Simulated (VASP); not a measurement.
A run of VASP 6.6.1 is set up as follows.

INCAR

```
SYSTEM = RbAl3As
ALGO     = Normal         ! electronic algorithm
EDIFF    = 1E-6           ! SCF threshold, eV
ENCUT    = 500            ! plane-wave cutoff, eV
GGA      = PE             ! functional
GGA_COMPAT= .False.      
ISIF     = 2              ! what is computed and relaxed
ISMEAR   = 0              ! smearing method
LASPH    = .True.         ! aspherical terms in the spheres
LCHARG   = .True.         ! write CHGCAR
LELF     = .True.         ! ELF
LREAL    = .False.        ! projectors in reciprocal space
LVHAR    = .True.       
LWAVE    = .False.        ! write WAVECAR
NBANDS   = 20             ! bands
NELM     = 120            ! most SCF steps
PREC     = Accurate       ! precision mode
SIGMA    = 0.1            ! smearing width, eV
```

File KPOINTS:

```
k-points
0
Gamma
  4 4 4
  0 0 0
```

POSCAR

```
RbAl3As
1.0
    5.7655718039      0.0000000000      0.0000000000
    0.0000000000      5.7655718039      0.0000000000
    0.0000000000      0.0000000000      5.7655718039
Rb Al As
1 3 1
Direct
    0.5000000000      0.5000000000      0.5000000000
    0.0000000000      0.5000000000      0.5000000000
    0.5000000000      0.0000000000      0.5000000000
    0.5000000000      0.5000000000      0.0000000000
    0.0000000000      0.0000000000      0.0000000000
```

Potentials or basis: VASP PAW PBE potentials, release 64 (Rb_sv, Al, As).

Run with:

```sh
$ cat potpaw_PBE.64/Rb_sv/POTCAR potpaw_PBE.64/Al/POTCAR potpaw_PBE.64/As/POTCAR > POTCAR
$ mpirun -np 1 vasp_std > vasp.out
```

Question: Predict the band gap on the k mesh.

Answer: Zero (an odd number of electrons rules out a gap without spin polarisation).

Question: What does it give for the pressure?

Answer: 0.3 GPa.

Timing: the PBE single point behind this (5 atoms in its input) needed 41 s on one MPI rank of Intel Xeon (Emerald Rapids). The host was shared with other jobs, which can slow a run.
